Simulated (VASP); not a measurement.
# Ca (I4/mmm) in VASP: notebook, part 2 of 2

VASP 6.6.1. The steps go on from the part before.

### Step 3. Relaxation of cell and atoms, PBE (atoms taken out)

Contents of INCAR:

```
SYSTEM = Ca
PREC = Accurate
ENCUT = 600
EDIFF = 1E-6
ISMEAR = 0
SIGMA = 0.1
LREAL = .False.
LASPH = .True.
NELM = 100
ALGO = Normal
ISIF = 3
LWAVE = .False.
LCHARG = .False.
GGA = PE
IBRION = 2
NSW = 90
EDIFFG = -0.0325
```

Contents of KPOINTS:

```
regular mesh
0
Gamma
  6 6 6
  0 0 0
```

Contents of POSCAR:

```
Ca
1.0
   -2.6049293166      2.6049293166      5.5573340935
    2.6049293166     -2.6049293166      5.5573340935
    2.6049293166      2.6049293166     -5.5573340935
Ca
3
Direct
    0.7500000000      0.2500000000      0.5000000000
    0.2500000000      0.7500000000      0.5000000000
    0.5000000000      0.5000000000      0.0000000000
```

Potentials or basis: VASP PAW PBE potentials, release 64 (Ca_sv).

Run with:

```bash
> cat potpaw_PBE.64/Ca_sv/POTCAR > POTCAR
> mpirun -np 1 vasp_std > vasp.out
```

OUTCAR:

```text
SYSTEM = Ca
   PREC = Accurate
   ENCUT = 600
   EDIFF = 1E-6
   ISMEAR = 0
   LREAL = .False.
   LASPH = .True.
   NELM = 100
   ISIF = 3
   GGA = PE
   IBRION = 2
   NSW = 90
   EDIFFG = -0.0325

 ion  position               nearest neighbor table
   1  0.750  0.250  0.500-
   2  0.250  0.750  0.500-
   3  0.500  0.500  0.000-

  LATTYP: Found a body centered tetragonal cell.
 ALAT       =     5.2098586332
 C/A-ratio  =     2.1333915120

  Lattice vectors:

 A1 = (  -2.6049293166,   2.6049293166,   5.5573340935)
 A2 = (   2.6049293166,  -2.6049293166,   5.5573340935)
 A3 = (   2.6049293166,   2.6049293166,  -5.5573340935)

Analysis of symmetry for initial positions (statically):
=====================================================================
 Subroutine PRICEL returns:
 Original cell was already a primitive cell.

 Routine SETGRP: Setting up the symmetry group for a
 body centered tetragonal supercell.

 Subroutine GETGRP returns: Found 16 space group operations
 (whereof 16 operations were pure point group operations)
[... 171 lines left out ...]

  FORCE on cell =-STRESS in cart. coord.  units (eV):
  Direction    XX          YY          ZZ          XY          YZ          ZX
  --------------------------------------------------------------------------------------
  -------------------------------------------------------------------------------------
  Total       -0.2260195     -0.2260195      1.0067737      0.0000000     -0.0000000      0.0000000
  in kB       -2.4007013     -2.4007013     10.6936030      0.0000000     -0.0000000      0.0000000
  external PRESSURE =       1.9640668 kB  Pullay stress =       0.0000000 kB
[... 209 lines left out ...]
--------------------------------------- Ionic step        7  -------------------------------------------

 number of electron      30.0000001 magnetization

 Free energy of the ion-electron system (eV)
  ---------------------------------------------------
  ext. energy  EPLUGINS =         0.00000000
  ---------------------------------------------------
  free energy    TOTEN  =        -4.70981108 eV

  energy without entropy =       -4.69767861  energy(sigma->0) =       -4.70374484

 E-fermi :   1.2028     XC(G=0):  -7.1090

 val. band max:        1.2018470238   @ k =  -0.1667   0.1667   0.0000
 cond. band min:       1.2653117420   @ k =  -0.3333   0.3333   0.0000
 fundamental gap:      0.0634647182
 Fermi energy:         1.2028034618

 k-point     1 :       0.0000    0.0000    0.0000
  band No.  band energies     occupation
      1     -41.3377      2.00000
      2     -40.9395      2.00000
      3     -40.9079      2.00000
      4     -22.3385      2.00000
      5     -22.3385      2.00000
      6     -22.2524      2.00000
[... 505 lines left out ...]
      6     -22.2472      2.00000
[... 11 lines left out ...]
     18       2.2439      0.00000
     19       2.3780      0.00000

 [... further k-points ...]

------------------------ aborting loop because EDIFF is reached ----------------------------------------

  FORCE on cell =-STRESS in cart. coord.  units (eV):
  Direction    XX          YY          ZZ          XY          YZ          ZX
  --------------------------------------------------------------------------------------
  -------------------------------------------------------------------------------------
  Total       -0.0116920     -0.0116920     -0.0451125      0.0000000     -0.0000000      0.0000000
  in kB       -0.1240143     -0.1240143     -0.4784962      0.0000000     -0.0000000      0.0000000
  external PRESSURE =      -0.2421749 kB  Pullay stress =       0.0000000 kB
[... 18 lines left out ...]
  FREE ENERGIE OF THE ION-ELECTRON SYSTEM (eV)
  ---------------------------------------------------
  free  energy   TOTEN  =        -4.7098110756 eV

  energy  without entropy=       -4.6976786073  energy(sigma->0) =       -4.70374484

 reached required accuracy - stopping structural energy minimisation
```

OSZICAR:

```text
N       E                     dE             d eps       ncg     rms          rms(c)
DAV:   1     0.296381030140E+03    0.29638E+03   -0.15846E+04  1148   0.154E+03
DAV:   2     0.139062460752E+02   -0.28247E+03   -0.27975E+03  1167   0.424E+02
DAV:   3    -0.304378202964E+01   -0.16950E+02   -0.16489E+02  2222   0.751E+01
[... 69 lines left out ...]
DAV:   3    -0.470966699118E+01    0.62823E-02   -0.40322E-02  1922   0.151E+00    0.174E-01
DAV:   4    -0.470955990002E+01    0.10709E-03   -0.50875E-03  1626   0.512E-01    0.103E-01
DAV:   5    -0.470980634311E+01   -0.24644E-03   -0.42520E-04  1766   0.113E-01    0.634E-02
DAV:   6    -0.470980381305E+01    0.25301E-05   -0.70798E-05  1515   0.786E-02    0.283E-02
DAV:   7    -0.470981168768E+01   -0.78746E-05   -0.36901E-05  1633   0.561E-02    0.367E-03
DAV:   8    -0.470981107558E+01    0.61210E-06   -0.21250E-06  1148   0.102E-02
   7 F= -.47098111E+01 E0= -.47037448E+01  d E =-.118179E-02
```

Run time: 6 min. Hardware: 1 thread of Intel Xeon 6975P-C (Granite Rapids), shared host; peak memory 0.45 GiB.

What came out:

```yaml
Free_energy: -4.7098 eV
Relaxed_volume: 50.35 Å³/atom
Relaxed_cell: a = 6.978 Å, b = 6.978 Å, c = 6.978 Å, α = 137.90°, β = 137.90°, γ = 61.06°
Space_group_after_relaxing_to_0.1_Å: I4/mmm (No. 139)
Energy_gained_by_relaxing: 19.1 meV/atom
Ionic_steps: 7
Pressure_after_relaxing: 0.0 GPa
Band_gap_on_the_k_mesh: zero (bands 15 and 16 overlap by 0.44 eV)
```

The path:
```csv
step,energy change (eV),largest force (eV/Å),pressure (GPa),volume (Å³)
1,0.0000,0.0000,0.20,150.84
2,-0.0165,0.0000,0.05,152.17
3,-0.0453,0.0000,-0.33,155.97
4,-0.0470,0.0000,-0.43,157.13
5,-0.0560,0.0000,-0.16,152.76
6,-0.0561,0.0000,-0.13,152.25
7,-0.0573,0.0000,-0.02,151.05
```

Final structure:
```xyz
3
Lattice="-2.5065 2.5065 6.0108 2.5065 -2.5065 6.0108 2.5065 2.5065 -6.0108" Properties=species:S:1:pos:R:3 pbc="T T T"
Ca    0.0000    2.5065    3.0054
Ca    2.5065    0.0000    3.0054
Ca    0.0000    0.0000    6.0108
```

Levels at points of the mesh, in eV from the Fermi level:
| k point | band 11 | band 12 | band 13 | band 14 | band 15 | band 16 | band 17 | band 18 | band 19 |
| --- | --- | --- | --- | --- | --- | --- | --- | --- | --- |
| (0.00, 0.00, 0.00) | -23.02 | -23.02 | -3.66 | -0.31 | -0.11 | 0.76 | 1.17 | 1.27 | 1.27 |
| (0.50, 0.00, 0.00) | -23.11 | -23.11 | -2.05 | -1.59 | -0.16 | -0.05 | 0.73 | 1.21 | 1.54 |
| (0.50, 0.50, 0.00) | -23.01 | -23.01 | -0.87 | -0.78 | -0.52 | -0.11 | 0.10 | 0.79 | 0.92 |
| (0.50, 0.50, 0.50) | -23.02 | -23.02 | -2.85 | -2.13 | -0.28 | 0.60 | 0.92 | 0.92 | 1.10 |

Caveat: the cell differs from its parent crystal (atoms taken out).
